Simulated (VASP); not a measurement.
Zr3AlN4: relaxation of cell and atoms with PBE

Zr3AlN4:

```
CELL_PARAMETERS angstrom
3.28000 0.00000 0.00000
-1.64000 2.84056 0.00000
0.00000 0.00000 11.00000
ATOMIC_POSITIONS crystal
Zr 0.66667 0.33333 0.36000
Zr 0.33333 0.66667 0.60000
Zr 0.66667 0.33333 0.12000
Al 0.00000 0.00000 0.81500
N 0.00000 0.00000 0.48000
N 0.00000 0.00000 0.00000
N 0.66667 0.33333 0.72000
N 0.33333 0.66667 0.24000
```

* Program: VASP 6.6.1
* Task: relaxation of cell and atoms
* Functional: PBE
* Potentials or basis: VASP PAW PBE potentials, release 64 (Zr_sv, Al, N)
* Cutoff: 600 eV
* k mesh: 4 × 4 × 1
* Occupations: gaussian, width 0.15 eV
* Spin: no spin polarisation
* Dipole correction: no
* Further INCAR settings: ALGO = Normal; EDIFF = 1e-07; IBRION = 2; EDIFFG = -0.08; NSW = 36; ISIF = 3

- Relaxed volume: 12.16 Å³/atom
- Relaxed cell: a = 3.221 Å, b = 3.221 Å, c = 10.828 Å, α = 90.00°, β = 90.00°, γ = 120.00°
- Space group after relaxing (to 0.1 Å): P3m1 (No. 156)
- Energy gained by relaxing: 227.5 meV/atom
- Ionic steps: 12
- Pressure after relaxing: 0.0 GPa
- Largest force after relaxing: 0.040 eV/Å
- Band gap on the k mesh: zero (an odd number of electrons rules out a gap without spin polarisation)

Forces in eV/Å, atoms in the order of the input:
```
Zr   0.000  0.000 -0.012
Zr   0.000  0.000 -0.035
Zr   0.000  0.000 -0.023
Al   0.000  0.000  0.021
N    0.000  0.000 -0.022
N    0.000  0.000  0.040
N    0.000  0.000  0.029
N    0.000  0.000  0.002
```

Stress tensor (GPa, compression positive):
```
0.00 0.00 0.00
0.00 0.00 0.00
0.00 0.00 0.11
```

The path:
```tsv
step	energy change (eV)	largest force (eV/Å)	pressure (GPa)	volume (Å³)
1	0.0000	6.1397	-6.05	102.49
2	-1.0339	2.7134	7.76	95.47
3	-1.2095	2.6205	2.14	97.34
4	-1.5993	1.4044	-1.31	98.40
5	-1.6248	1.3952	-1.87	98.71
6	-1.7916	0.5808	0.28	97.25
7	-1.7921	0.5334	0.14	97.32
8	-1.8147	0.2708	-0.11	97.32
9	-1.8148	0.2702	-0.10	97.32
10	-1.8185	0.2070	0.09	97.21
11	-1.8190	0.1039	0.04	97.24
12	-1.8200	0.0396	0.04	97.26
```

Final structure:
```
CELL_PARAMETERS angstrom
3.22059 0.00000 0.00000
-1.61030 2.78912 0.00000
0.00000 0.00000 10.82751
ATOMIC_POSITIONS crystal
Zr 0.66667 0.33333 0.36500
Zr 0.33333 0.66667 0.59742
Zr 0.66667 0.33333 0.09299
Al 0.00000 0.00000 0.82305
N 0.00000 0.00000 0.48041
N 0.00000 0.00000 0.99219
N 0.66667 0.33333 0.75650
N 0.33333 0.66667 0.22744
```

Levels at points of the mesh, in eV from the Fermi level:
```
           k point  band 27  band 28  band 29  band 30  band 31  band 32
(0.00, 0.00, 0.00)    -2.00    -2.00    -0.57     0.23     0.23     0.46
(0.50, 0.00, 0.00)    -3.47    -2.50    -2.47    -0.26     1.20     2.62
```

It took 5.9 min on 1 thread of Intel(R) Xeon(R) Processor (Emerald Rapids) (shared host), peak memory 0.26 GiB.

Caveat: the k points lie up to 0.58 Å⁻¹ apart in the final cell, too coarse for converged energies and pressures of a metal; an odd number of electrons without spin polarisation forces a metal; a magnetic or distorted state may lie lower; the relaxation stopped at a loose force limit of 0.08 eV/Å, so its end isn't a converged minimum.
